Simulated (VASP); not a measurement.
Input of a VASP 6.6.1 run:

The input POSCAR:

```
BP
1.0
    0.0000000000      4.3108489554      4.3108489554
    4.3108489554      0.0000000000      4.3108489554
    4.3108489554      4.3108489554      0.0000000000
B P
8 8
Direct
   -0.0268077126      0.0173415958     -0.0158307565
   -0.0557897070      0.0136657537      0.5282750622
    0.0387321620      0.4720178139     -0.0022196324
   -0.0057501435      0.5075802986      0.4855472835
    0.5047356153      0.0001266572      0.0065810703
    0.5236031286     -0.0056376366      0.5023771471
    0.4905781951      0.5303374170     -0.0139500364
    0.5005894482      0.5102810427      0.4968873932
    0.2552888100      0.2410305976      0.2484258927
    0.2542849474      0.2457112302      0.7305732659
    0.2556300421      0.7373430461      0.2622456764
    0.2442146572      0.7550288896      0.7651340917
    0.7434532115      0.2662063811      0.2502025729
    0.7472256702      0.2458369595      0.7415462785
    0.7537655653      0.7450097494      0.2552512304
    0.7566455085      0.7478790218      0.7509250576
```

File INCAR.step1:

```
  PREC = Accurate
  ENCUT = 520
  ISMEAR = -1
  SIGMA = 0.052
  LREAL = Auto
  LASPH = T
  NELM = 80
  NBANDS = 46
  GGA = PE
  ALGO = Normal
  EDIFF = 1E-4
  LWAVE = T
  LCHARG = F
```

Contents of INCAR.step2:

```
  PREC = Accurate
  ENCUT = 520
  EDIFF = 1E-7
  ISMEAR = -1
  SIGMA = 0.052
  LREAL = Auto
  LASPH = T
  NELM = 80
  ALGO = Normal
  ISIF = 2
  LWAVE = F
  LCHARG = F
  METAGGA = R2SCAN
  LMIXTAU = T
  NBANDS = 46
  ISTART = 1
```

The input KPOINTS:

```
regular mesh
0
Gamma
  4 4 4
```

Potentials or basis: VASP PAW PBE potentials, release 64 (B, P).

Launch:

```sh
$ cat potpaw_PBE.64/B/POTCAR potpaw_PBE.64/P/POTCAR > POTCAR
$ cp INCAR.step1 INCAR
$ mpirun -np 1 vasp_std > vasp.out
$ cp INCAR.step2 INCAR
$ mpirun -np 1 vasp_std > vasp.out
```

**Question.** Predict the band gap on the k mesh.

**Answer.** Zero (band 32 reaches 10.31 eV, above the bottom of band 33 at 9.20 eV).

**Question.** What does it give for the pressure?

**Answer.** 3.1 GPa.

**Question.** Estimate the largest force.

**Answer.** 1.465 eV/Å.

Stress tensor (GPa, compression positive):
```
 3.37  0.18  0.08
 0.18  3.17 -0.32
 0.08 -0.32  2.67
```

Caveat: the PAW data sets were made with another functional, which shifts forces and pressure a little.

Run time: the r2SCAN single point behind this (16 atoms in its input) took 18 min of wall time on one MPI rank of AMD EPYC 9R45 (Zen 5). The host was shared with other jobs, which can slow a run.
